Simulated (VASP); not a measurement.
A run of VASP 6.6.1 is set up as follows.

Contents of INCAR:

```
  ALGO = Normal
  EDIFF = 1E-7
  EDIFFG = -0.002
  ENCUT = 600
  GGA = PE
  GGA_COMPAT = False
  IBRION = 2
  ISIF = 3
  ISMEAR = 0
  LASPH = True
  LCHARG = False
  LREAL = False
  LWAVE = False
  NELM = 120
  NELMIN = 4
  NSW = 100
  PREC = Accurate
  SIGMA = 0.02
```

File KPOINTS:

```
k-points
0
Gamma
  8 8 8
```

POSCAR

```
HfO2
1.0
    0.0000000000      2.5482641146      2.5482641146
    2.5482641146      0.0000000000      2.5482641146
    2.5482641146      2.5482641146      0.0000000000
Hf O
1 2
Direct
    0.0000000000      0.0000000000      0.0000000000
    0.2500000000      0.2500000000      0.2500000000
    0.7500000000      0.7500000000      0.7500000000
```

Potentials or basis: VASP PAW PBE potentials, release 64 (Hf_pv, O).

Command:

```sh
$ cat potpaw_PBE.64/Hf_pv/POTCAR potpaw_PBE.64/O/POTCAR > POTCAR
$ mpirun -np 1 vasp_std > vasp.out
```

Question: What does it give for the relaxed volume?

Answer: 10.87 Å³/atom.

Question: Predict the space group after relaxing (to 0.1 Å).

Answer: Fm-3m (No. 225).

Question: Predict the relaxed cell.

Answer: a = 3.586 Å, b = 3.586 Å, c = 3.586 Å, α = 60.00°, β = 60.00°, γ = 60.00°.

Step by step:
| step | energy change (eV) | largest force (eV/Å) | pressure (GPa) | volume (Å³) |
| --- | --- | --- | --- | --- |
| 1 | 0.0000 | 0.0000 | -3.72 | 33.10 |
| 2 | 0.0067 | 0.0000 | 5.83 | 31.88 |
| 3 | -0.0059 | 0.0000 | -0.02 | 32.60 |

Timing: the PBE cell relaxation behind this (3 atoms in its input) needed 1.9 min (wall time) on one MPI rank of Intel Xeon 8481C. The host was shared, so the time is rough.
